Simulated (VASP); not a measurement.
A run of VASP 6.6.1 is set up as follows.

File INCAR:

```
SYSTEM = Hf7TiO15
ALGO = Normal
EDIFF = 1E-6
ENCUT = 520
GGA_COMPAT = .FALSE.
ISIF = 2
ISMEAR = -1
LASPH = .TRUE.
LCHARG = .TRUE.
LELF = .TRUE.
LREAL = .FALSE.
LVHAR = .TRUE.
LWAVE = .FALSE.
NBANDS = 103
NELM = 120
PREC = Accurate
SIGMA = 0.01
```

KPOINTS

```
Automatic mesh
0
Gamma
  1 1 1
  0.25 0.25 0.25
```

POSCAR

```
Hf7TiO15
1.0
    0.0000000000      5.0697034800      5.1017273300
    5.2943205200      0.0000000000      5.1017273300
    5.2943205200      5.0697034800      0.0000000000
Hf Ti O
7 1 15
Direct
    0.2365567800      0.0093619500      0.0212454100
    0.2646645700      0.4826603100      0.9858258300
    0.7845013000      0.9855327000      0.5051347000
    0.2218555300      0.0246802900      0.5012492600
    0.7134947100      0.5169745700     -0.0147038800
    0.2475405800      0.4890733300      0.4674638800
    0.7432465800      0.9833473800      1.0159548800
    0.6746000400      0.5209115300      0.5753025700
    0.0235728700      0.3541010200      0.0184298500
    0.5918971800      0.8084565000      0.3693475200
    0.4012421100      0.4625969400      0.6644025600
    0.9169071100      0.9817537100      0.1652814600
    0.1433257100      0.3668778300      0.3400767000
    0.6264945900      0.8672283800      0.8662376000
    0.3455432700      0.6520768800      0.1144527100
    0.8560517300      0.1563527900      0.5991147800
    0.1359951100      0.8484586900      0.4154073800
    0.6418571800      0.3293007000      0.9114690200
    0.3799663900      0.1086967600      0.1192131100
    0.8804617000      0.5993548500      0.6260887800
    0.2531500300      0.1348830300      0.6955040300
    0.0547022800      0.7891351200      0.8655703300
    0.5904896400      0.2917149500      0.3360002400
```

Potentials or basis: VASP PAW LDA potentials, release 64 (Hf_pv, Ti_sv, O).

The run is started by

```sh
$ cat potpaw_LDA.64/Hf_pv/POTCAR potpaw_LDA.64/Ti_sv/POTCAR potpaw_LDA.64/O/POTCAR > POTCAR
$ mpirun -np 1 vasp_std > vasp.out
```

**Question.** Predict the pressure.

**Answer.** -14.0 GPa.

**Question.** What does it give for the band gap on the k mesh?

**Answer.** 0.76 eV.

Forces on the atoms (eV/Å):
```
Hf   0.333  0.009  0.135
Hf  -0.172  0.047 -0.357
Hf   0.063  0.146  0.366
Hf   0.114 -0.725  0.098
Hf  -0.112 -0.267 -0.178
Hf  -0.256 -0.097  0.005
Hf   0.207 -0.145  0.074
Ti  -0.062  0.055 -0.073
O   -0.040 -0.045  0.146
O    0.127 -0.014  0.066
O    0.170  0.034 -0.038
O   -0.079 -0.008 -0.015
O   -0.316  0.416  0.151
O   -0.236  0.219 -0.175
O    0.004  0.086  0.045
O   -0.239  0.128 -0.152
O   -0.003  0.012 -0.107
O    0.189  0.098  0.004
O   -0.096 -0.143 -0.014
O    0.149 -0.043  0.028
O    0.099  0.090 -0.155
O    0.129  0.104  0.120
O    0.028  0.041  0.026
```

Caveat: spin-orbit coupling is left out, which moves the levels of the heavy elements.

The LDA single point behind this (23 atoms in its input) needed 6.9 min of wall time on one MPI rank of AMD EPYC (Zen 3). The host was shared with other jobs, which can slow a run.
